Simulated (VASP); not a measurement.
# ReBi (zincblende type) (F-43m) in VASP: single point with LDA

Aim: the single point of ReBi (zincblende type) with LDA.

All numbers are computed with VASP 6.6.1; they aren't measurements. Logs are shortened: lines on timing, memory, paths and dates and some standing lists are left out, and cuts for length are marked.

**1. The cell of the first run**

It takes space group F-43m (No. 216, cubic). Conventional cell: a = 5.475 Å, b = 5.475 Å, c = 5.475 Å, α = 90.00°, β = 90.00°, γ = 90.00°. Within 3.1 Å of Re (site symmetry -43m) lie 4 Bi at 2.37 Å. Bi (site symmetry -43m) has 4 Re at 2.37 Å within 3.1 Å.

**2. Single point, LDA**

Contents of INCAR:

```
PREC     = Accurate       # precision mode
ENCUT    = 600            # plane-wave cutoff, eV
EDIFF    = 1E-6           # SCF threshold, eV
ISMEAR   = -1             # smearing method
SIGMA    = 0.1            # smearing width, eV
LREAL    = False          # projectors in reciprocal space
LASPH    = True           # aspherical terms in the spheres
NELM     = 120            # most SCF steps
ALGO     = Normal         # electronic algorithm
ISIF     = 2              # what is computed and relaxed
LWAVE    = False          # write WAVECAR
LCHARG   = True           # write CHGCAR
LELF     = True           # ELF
LVHAR    = True         
NBANDS   = 18             # bands
GGA_COMPAT= False
```

Contents of KPOINTS:

```
Automatic mesh
0
Gamma
  11 11 11
```

Contents of POSCAR:

```
ReBi
1.0
    0.0000000000      2.7372630200      2.7372630200
    2.7372630200      0.0000000000      2.7372630200
    2.7372630200      2.7372630200      0.0000000000
Re Bi
1 1
Direct
    0.0000000000      0.0000000000      0.0000000000
    0.2500000000      0.2500000000      0.2500000000
```

Potentials or basis: VASP PAW LDA potentials, release 64 (Re, Bi_d).

Run with:

```bash
> cat potpaw_LDA.64/Re/POTCAR potpaw_LDA.64/Bi_d/POTCAR > POTCAR
> mpirun -np 1 vasp_std > vasp.out
```

OUTCAR:

```text
PREC = Accurate
   ENCUT = 600
   EDIFF = 1E-6
   ISMEAR = -1
   LREAL = False
   LASPH = True
   NELM = 120
   ISIF = 2

 ion  position               nearest neighbor table
   1  0.000  0.000  0.000-   2 2.37   2 2.37   2 2.37   2 2.37
   2  0.250  0.250  0.250-   1 2.37   1 2.37   1 2.37   1 2.37

  LATTYP: Found a face centered cubic cell.
 ALAT       =     5.4745260400

  Lattice vectors:

 A1 = (   0.0000000000,   2.7372630200,   2.7372630200)
 A2 = (   2.7372630200,   0.0000000000,   2.7372630200)
 A3 = (   2.7372630200,   2.7372630200,   0.0000000000)

Analysis of symmetry for initial positions (statically):
=====================================================================
 Subroutine PRICEL returns:
 Original cell was already a primitive cell.

 Routine SETGRP: Setting up the symmetry group for a
 face centered cubic supercell.

 Subroutine GETGRP returns: Found 24 space group operations
 (whereof 24 operations were pure point group operations)
 out of a pool of 48 trial point group operations.

The static configuration has the point symmetry T_d .

Analysis of symmetry for dynamics (positions and initial velocities):
=====================================================================
 Subroutine PRICEL returns:
 Original cell was already a primitive cell.

 Routine SETGRP: Setting up the symmetry group for a
 face centered cubic supercell.

 Subroutine GETGRP returns: Found 24 space group operations
 (whereof 24 operations were pure point group operations)
 out of a pool of 48 trial point group operations.

The dynamic configuration has the point symmetry T_d .

 Subroutine INISYM returns: Found 24 space group operations
 (whereof 24 operations are pure point group operations),
 and found     1 'primitive' translations

----------------------------------------------------------------------------------------

                                     Primitive cell

  volume of cell :      41.0185

  direct lattice vectors                    reciprocal lattice vectors
     0.000000000  2.737263020  2.737263020    -0.182664215  0.182664215  0.182664215
     2.737263020  0.000000000  2.737263020     0.182664215 -0.182664215  0.182664215
     2.737263020  2.737263020  0.000000000     0.182664215  0.182664215 -0.182664215

  length of vectors
     3.871074487  3.871074487  3.871074487     0.316383701  0.316383701  0.316383701

  position of ions in fractional coordinates (direct lattice)
     0.000000000  0.000000000  0.000000000
     0.250000000  0.250000000  0.250000000

  ion indices of the primitive-cell ions
   primitive index   ion index
                 1           1
                 2           2

----------------------------------------------------------------------------------------

 KPOINTS: Automatic mesh

Automatic generation of k-mesh.
 Grid dimensions read from file:
 generate k-points for:   11   11   11

 Generating k-lattice:

  Cartesian coordinates                     Fractional coordinates (reciprocal lattice)
    -0.016605838  0.016605838  0.016605838     0.090909091  0.000000000  0.000000000
     0.016605838 -0.016605838  0.016605838     0.000000000  0.090909091  0.000000000
     0.016605838  0.016605838 -0.016605838     0.000000000  0.000000000  0.090909091

  Length of vectors
     0.028762155  0.028762155  0.028762155

  Shift w.r.t. Gamma in fractional coordinates (k-lattice)
     0.000000000  0.000000000  0.000000000

 Subroutine IBZKPT returns following result:
 ===========================================

 Found     56 irreducible k-points:

 Following reciprocal coordinates:
            Coordinates               Weight
  0.000000  0.000000  0.000000      1.000000
  0.090909  0.000000  0.000000      8.000000
  0.181818  0.000000  0.000000      8.000000
  0.272727  0.000000  0.000000      8.000000
  0.363636  0.000000  0.000000      8.000000
  0.454545  0.000000  0.000000      8.000000
[... 16 lines left out ...]
 -0.272727  0.181818  0.000000     24.000000
 -0.181818  0.181818  0.000000     12.000000
 [... further k-points ...]
   k-points           NKPTS =     56   k-points in BZ     NKDIM =     56   number of bands    NBANDS=     18
   number of dos      NEDOS =    301   number of ions     NIONS =      2
   total plane-waves  NPLWV =  32768
   dimension x,y,z NGX =    32 NGY =   32 NGZ =   32
   dimension x,y,z NGXF=    64 NGYF=   64 NGZF=   64
   ions per type =               1   1
   NGX,Y,Z   is equivalent  to a cutoff of  13.74, 13.74, 13.74 a.u.
   NGXF,Y,Z  is equivalent  to a cutoff of  27.49, 27.49, 27.49 a.u.
 SYSTEM =  unknown system
   PREC   = accura    normal or accurate (medium, high low for compatibility)
   ISTART =      0    job   : 0-new  1-cont  2-samecut
   ICHARG =      2    charge: 1-file 2-atom 10-const
   ISPIN  =      1    spin polarized calculation?
   LNONCOLLINEAR =      F non collinear calculations
   LSORBIT =      F    spin-orbit coupling
   LASPH  =      T    aspherical Exc in radial PAW
   ENCUT  =  600.0 eV  44.10 Ry    6.64 a.u.   7.73  7.73  7.73*2*pi/ulx,y,z
   NELM   =    120;   NELMIN=  2; NELMDL= -5     # of ELM steps
   EDIFF  = 0.1E-05   stopping-criterion for ELM
   LREAL  =      F    real-space projection
   EDIFFG = 0.1E-04   stopping-criterion for IOM
   NSW    =      0    number of steps for IOM
   IBRION =     -1    ionic relax: 0-MD 1-quasi-New 2-CG
   NFREE  =      0    steps in history (QN), initial steepest desc. (CG)
   ISIF   =      2    stress and relaxation
   ISYM   =      2    0-nonsym 1-usesym 2-fastsym
   POTIM  = 0.5000    time-step for ionic-motion
   TEBEG  =    0.0;   TEEND  =   0.0 temperature during run
   PSTRESS=    0.0 pullay stress
   NELECT =      22.0000    total number of electrons
   NUPDOWN=      -1.0000    fix difference up-down
   EMIN   =  10.00;   EMAX   =-10.00  energy-range for DOS
   EFERMI =   0.00;   METHOD = LEGACY
   ISMEAR =    -1;   SIGMA  =   0.10  broadening in eV -4-tet -1-fermi 0-gaus
   EFERMI_NEDOS =   21; number of points for ismear=-14 and -15
   IALGO  =     38    algorithm
   IMIX   =      4    mixing-type and parameters
     AMIX     =   0.40;   BMIX     =  1.00
     AMIX_MAG =   1.60;   BMIX_MAG =  1.00
  volume/ion in A,a.u.               =      20.51       138.40
  Fermi-wavevector in a.u.,A,eV,Ry     =   1.330115  2.513553 24.071508  1.769206
  Thomas-Fermi vector in A             =   2.459226
   LORBIT       =      0    0 simple, 1 ext, 2 COOP (PROOUT), +10 PAW based schemes
   GGA     = CA    functional components
   LHFCALC =     F    Hartree Fock is set to
   AEXX    =    0.0000 exact exchange contribution
   IVDW    =     0    specifies the selected vdW correction
   LEPSILON=     F    determine dielectric tensor
   LRPA    =     F    only Hartree local field effects (RPA)
 non-spin polarized calculation
  energy-cutoff  :      600.00
  volume of cell :       41.02
 maximum number of plane-waves:      1387
   NGX = 15   NGY = 15   NGZ = 15

 number of electron      22.0000001 magnetization

 Free energy of the ion-electron system (eV)
  ---------------------------------------------------
  ext. energy  EPLUGINS =         0.00000000
  ---------------------------------------------------
  free energy    TOTEN  =       -11.75156163 eV

  energy without entropy =      -11.67073976  energy(sigma->0) =      -11.71115069

 E-fermi :   8.4635     XC(G=0): -11.9551

 val. band max:        8.4445328445   @ k =  -0.4545   0.0909   0.0000
 cond. band min:       8.5323444510   @ k =  -0.4545   0.1818   0.0909
 fundamental gap:      0.0878116065
 Fermi energy:         8.4635230410

 k-point     1 :       0.0000    0.0000    0.0000
  band No.  band energies     occupation
      1     -14.2786      2.00000
      2     -14.2786      2.00000
      3     -14.2786      2.00000
      4     -14.2209      2.00000
      5     -14.2209      2.00000
      6      -5.2886      2.00000
[... 10 lines left out ...]
     17      18.1946      0.00000
     18      18.3127      0.00000

 k-point     2 :       0.0909    0.0000    0.0000
  band No.  band energies     occupation
      1     -14.2869      2.00000
      2     -14.2847      2.00000
      3     -14.2847      2.00000
      4     -14.2144      2.00000
      5     -14.2144      2.00000
      6      -5.1743      2.00000
[... 10 lines left out ...]
     17      18.0329      0.00000
     18      18.0339      0.00000

 k-point     3 :       0.1818    0.0000    0.0000
  band No.  band energies     occupation
      1     -14.3093      2.00000
      2     -14.2949      2.00000
      3     -14.2949      2.00000
      4     -14.2030      2.00000
      5     -14.2030      2.00000
      6      -4.8512      2.00000
[... 10 lines left out ...]
     17      18.2180      0.00000
     18      18.2181      0.00000

 k-point     4 :       0.2727    0.0000    0.0000
  band No.  band energies     occupation
      1     -14.3391      2.00000
      2     -14.3011      2.00000
      3     -14.3011      2.00000
      4     -14.1953      2.00000
      5     -14.1953      2.00000
      6      -4.3860      2.00000
[... 10 lines left out ...]
     17      18.8952      0.00000
     18      18.8953      0.00000

 k-point     5 :       0.3636    0.0000    0.0000
  band No.  band energies     occupation
      1     -14.3668      2.00000
      2     -14.3021      2.00000
      3     -14.3021      2.00000
      4     -14.1930      2.00000
      5     -14.1930      2.00000
      6      -3.9048      2.00000
[... 10 lines left out ...]
     17      19.6271      0.00000
     18      19.6272      0.00000

 k-point     6 :       0.4545    0.0000    0.0000
  band No.  band energies     occupation
      1     -14.3834      2.00000
      2     -14.3007      2.00000
      3     -14.3007      2.00000
      4     -14.1936      2.00000
      5     -14.1936      2.00000
      6      -3.5873      2.00000
[... 10 lines left out ...]
     17      20.0823      0.00000
     18      20.0823      0.00000

 k-point     7 :       0.0909    0.0909    0.0000
  band No.  band energies     occupation
      1     -14.2997      2.00000
      2     -14.2808      2.00000
      3     -14.2808      2.00000
      4     -14.2154      2.00000
      5     -14.2109      2.00000
      6      -5.1359      2.00000
[... 10 lines left out ...]
     17      18.1945      0.00000
     18      18.1948      0.00000

 k-point     8 :       0.1818    0.0909    0.0000
  band No.  band energies     occupation
      1     -14.3179      2.00000
      2     -14.2905      2.00000
      3     -14.2863      2.00000
      4     -14.2066      2.00000
      5     -14.2022      2.00000
      6      -4.8815      2.00000
[... 10 lines left out ...]
     17      18.0807      0.00000
     18      18.4583      0.00000
[... 229 lines left out ...]
     17      19.6654      0.00000
     18      20.0733      0.00000

 k-point    20 :       0.4545    0.1818    0.0000
  band No.  band energies     occupation
      1     -14.3759      2.00000
      2     -14.3311      2.00000
      3     -14.3021      2.00000
      4     -14.1891      2.00000
      5     -14.1799      2.00000
      6      -3.4983      2.00000
[... 10 lines left out ...]
     17      19.8732      0.00000
     18      20.4924      0.00000

 k-point    21 :      -0.4545    0.1818    0.0000
  band No.  band energies     occupation
      1     -14.3803      2.00000
      2     -14.3314      2.00000
      3     -14.3091      2.00000
      4     -14.1893      2.00000
      5     -14.1768      2.00000
      6      -3.3083      2.00000
[... 10 lines left out ...]
     17      20.6078      0.00000
     18      20.9706      0.00000

 k-point    22 :      -0.3636    0.1818    0.0000
  band No.  band energies     occupation
      1     -14.3740      2.00000
      2     -14.3253      2.00000
      3     -14.3163      2.00000
      4     -14.1913      2.00000
      5     -14.1750      2.00000
      6      -3.4195      2.00000
[... 10 lines left out ...]
     17      20.5065      0.00000
     18      21.1117      0.00000

 k-point    23 :      -0.2727    0.1818    0.0000
  band No.  band energies     occupation
      1     -14.3576      2.00000
      2     -14.3202      2.00000
      3     -14.3161      2.00000
      4     -14.1945      2.00000
      5     -14.1763      2.00000
      6      -3.7762      2.00000
[... 10 lines left out ...]
     17      20.2820      0.00000
     18      20.9911      0.00000

 k-point    24 :      -0.1818    0.1818    0.0000
  band No.  band energies     occupation
      1     -14.3392      2.00000
      2     -14.3176      2.00000
      3     -14.3030      2.00000
      4     -14.1990      2.00000
      5     -14.1825      2.00000
      6      -4.2254      2.00000
[... 10 lines left out ...]
     17      19.5248      0.00000
     18      19.9881      0.00000

 [... further k-points ...]

------------------------ aborting loop because EDIFF is reached ----------------------------------------

  FORCE on cell =-STRESS in cart. coord.  units (eV):
  Direction    XX          YY          ZZ          XY          YZ          ZX
  --------------------------------------------------------------------------------------
  -------------------------------------------------------------------------------------
  Total       17.0924455     17.0924455     17.0924455      0.0000000      0.0000000     -0.0000000
  in kB      667.6290090    667.6290090    667.6290090      0.0000000      0.0000000     -0.0000000
  external PRESSURE =     667.6290090 kB  Pullay stress =       0.0000000 kB

 VOLUME and BASIS-vectors are now :
 -----------------------------------------------------------------------------
  energy-cutoff  :      600.00
  volume of cell :       41.02
      direct lattice vectors                 reciprocal lattice vectors
     0.000000000  2.737263020  2.737263020    -0.182664215  0.182664215  0.182664215
     2.737263020  0.000000000  2.737263020     0.182664215 -0.182664215  0.182664215
     2.737263020  2.737263020  0.000000000     0.182664215  0.182664215 -0.182664215

 POSITION                                       TOTAL-FORCE (eV/Angst)
 -----------------------------------------------------------------------------------
      0.00000      0.00000      0.00000         0.000000      0.000000      0.000000
      1.36863      1.36863      1.36863        -0.000000     -0.000000     -0.000000
 -----------------------------------------------------------------------------------
    total drift:                                0.000000      0.000000      0.000000

  FREE ENERGIE OF THE ION-ELECTRON SYSTEM (eV)
  ---------------------------------------------------
  free  energy   TOTEN  =       -11.7515616280 eV

  energy  without entropy=      -11.6707397561  energy(sigma->0) =      -11.71115069
```

Run time: 25 s. Hardware: 1 thread of Intel Xeon 8481C, shared host; peak memory 0.19 GiB.

What came out:

```
Free energy : -11.7516 eV
Pressure    : 66.8 GPa
```

Caveat: the cell stands under pressure; spin-orbit coupling is left out, which moves the levels of the heavy elements.
